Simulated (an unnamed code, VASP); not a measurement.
Two plane-wave programs on MgO

File INCAR:

```
SYSTEM = MgO
ALGO = Normal ; EDIFF = 1E-6
ENCUT = 840 ; GGA = PE
GGA_COMPAT = .FALSE. ; ISIF = 2
ISMEAR = 0 ; LASPH = .TRUE.
LCHARG = .FALSE. ; LREAL = .FALSE.
LWAVE = .FALSE. ; NBANDS = 15
NELM = 120 ; PREC = Accurate
SIGMA = 0.02
```

KPOINTS

```
k-points
0
G
  6 6 6
  0 0 0
```

Contents of POSCAR:

```
MgO
1.0
    0.0000000000      2.1050000000      2.1050000000
    2.1050000000      0.0000000000      2.1050000000
    2.1050000000      2.1050000000      0.0000000000
Mg O
1 1
Direct
    0.0000000000      0.0000000000      0.0000000000
    0.5000000000      0.5000000000      0.5000000000
```

Input for the unnamed code:

```yaml
crystal:
  lattice:
    - [0.0, 2.105, 2.105]
    - [2.105, 0.0, 2.105]
    - [2.105, 2.105, 0.0]
  atoms:
    - { symbol: Mg, position: [0.0, 0.0, 0.0] }
    - { symbol: O, position: [0.5, 0.5, 0.5] }
basis:
  ecutwfc: 420
kpoints:
  mp_grid: { grid: [6, 6, 6] }
hamiltonian:
  xc: pbe
  pseudopotentials: { kind: paw }
scf:
  occupations: { method: gaussian, width: 0.02 }
output:
  forces: true
  stress: true
  eigenvalues: true
```

Alike in both runs: task single point; functional PBE; k mesh 6 × 6 × 6; occupations gaussian, width 0.02 eV; no spin polarisation.

|  | VASP | unnamed code |
| --- | --- | --- |
| version | VASP 6.6.1 | unnamed code |
| potentials or method | VASP PAW PBE potentials, release 64 (Mg_sv, O) | scalar-relativistic, plane waves, PAW |
| plane-wave cutoff (eV) | 840 | 420 |
| valence electrons in the cell | 16 | 16 |

|  | VASP | unnamed code | unnamed code less VASP |
| --- | --- | --- | --- |
| gap on the k mesh at the Fermi level (eV) | 4.75 | 4.76 | +0.003 |
| least direct gap on the mesh (eV) | 4.75 | 4.76 | +0.003 |
| pressure (GPa) | 5.0 | 4.9 | -0.12 |

With one functional, cell and mesh, what is left measures potentials, basis and numerics.

The k mesh is coarse, so the values compare programs but aren't converged.

Time and hardware:

- unnamed code: 0.59 s of wall time on 1 thread of an Arm Neoverse V2, started by `dft run input.yaml --threads 1 --pin off --max-ram 3072MiB --backend cpu --events-out ev --progress --plain --runs-dir out`.

Each time is that of a single run on a host shared with other jobs, which can slow it. A time includes anything else that the run computed. The unnamed code was a development build. These times show the scale of the cost.
